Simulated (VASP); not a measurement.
A run of VASP 6.6.1 is set up as follows.

File INCAR:

```
SYSTEM = ZnCu2SnSe4
PREC = Accurate ; ENCUT = 520
EDIFF = 1E-6 ; ISMEAR = -1
SIGMA = 0.02 ; LREAL = .FALSE.
LASPH = .TRUE. ; NELM = 100
ALGO = Normal ; ISIF = 2
LWAVE = .FALSE. ; LCHARG = .FALSE.
GGA = PE ; NBANDS = 46
```

The input KPOINTS:

```
Automatic mesh
0
G
  6 6 6
  0 0 0
```

Contents of POSCAR:

```
ZnCu2SnSe4
1.0
   -2.8530806192      2.8530806192      5.7028415951
    2.8530806192     -2.8530806192      5.7028415951
    2.8530806192      2.8530806192     -5.7028415951
Cu Zn Sn Se
2 1 1 4
Direct
    0.0000000000      0.0000000000      0.0000000000
    0.7500000000      0.2500000000      0.5000000000
    0.2500000000      0.7500000000      0.5000000000
    0.5000000000      0.5000000000      0.0000000000
    0.1009140144      0.6294170945      0.9907029608
    0.3705829055      0.3612858664      0.4714969199
    0.6387141336      0.1102110536      0.0092970392
    0.8897889464      0.8990859856      0.5285030801
```

Potentials or basis: VASP PAW PBE potentials, release 64 (Cu, Zn, Sn_d, Se).

Run with:

```bash
$ cat potpaw_PBE.64/Cu/POTCAR potpaw_PBE.64/Zn/POTCAR potpaw_PBE.64/Sn_d/POTCAR potpaw_PBE.64/Se/POTCAR > POTCAR
$ mpirun -np 1 vasp_std > vasp.out
```

(1) What does it give for the band gap on the k mesh?

(2) Estimate the pressure.

Results:

(1) 0.03 eV.

(2) 2.0 GPa.

Caveat: semilocal functionals underestimate gaps, and a narrow one can read as zero; spin-orbit coupling is left out, which moves the levels of the heavy elements.

Run time: the PBE single point behind this (8 atoms in its input) took 12 min on one MPI rank of virtual AMD Turin. The host was shared, so the time is rough.
